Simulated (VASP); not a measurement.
Wanted: the native input for a VASP 6.6.1 run.

* Task: single point
* Functional: PBE
* Potentials or basis: VASP PAW PBE potentials, release 64 (Zn, Se)
* Cutoff: 500 eV
* k mesh: 4 × 4 × 2
* Occupations: gaussian, width 0.2 eV
* Spin: no spin polarisation
* Dipole correction: no
* Further INCAR settings: ALGO = Normal; EDIFF = 1e-06; NBANDS = 26

The structure of ZnSe4 lies in POSCAR:

```
ZnSe4
1.0
    5.2606722860      0.0000000000      0.0000000000
   -2.6303361430      4.5558758406      0.0000000000
    0.0000000000      0.0000000000      8.3123854215
Zn Se
1 4
Direct
    0.3333333333      0.6666666667      0.0000000000
    0.3333333333      0.6666666667      0.7300452488
    0.3333333333      0.6666666667      0.2699547512
    0.0000000000      0.0000000000      0.8667389104
    0.0000000000      0.0000000000      0.1332610896
```

The cell was generated, and may not be a known phase.

One way to write it, as run:

INCAR

```
SYSTEM = ZnSe4
ALGO = Normal
EDIFF = 1E-6
ENCUT = 500
GGA = PE
GGA_COMPAT = .FALSE.
ISIF = 2
ISMEAR = 0
LASPH = .TRUE.
LCHARG = .FALSE.
LREAL = .FALSE.
LWAVE = .FALSE.
NBANDS = 26
NELM = 120
PREC = Accurate
SIGMA = 0.2
```

KPOINTS

```
k-points
0
G
  4 4 2
  0 0 0
```

Potentials or basis: VASP PAW PBE potentials, release 64 (Zn, Se).

Launch:

```sh
$ cat potpaw_PBE.64/Zn/POTCAR potpaw_PBE.64/Se/POTCAR > POTCAR
$ mpirun -np 1 vasp_std > vasp.out
```

It gave:

The pressure is 0.6 GPa. The largest force is 0.126 eV/Å and the band gap on the k mesh is 0.05 eV.

Run time: 68 s on 1 thread of Intel Xeon 8481C, on a shared host, peak memory 0.3 GiB.
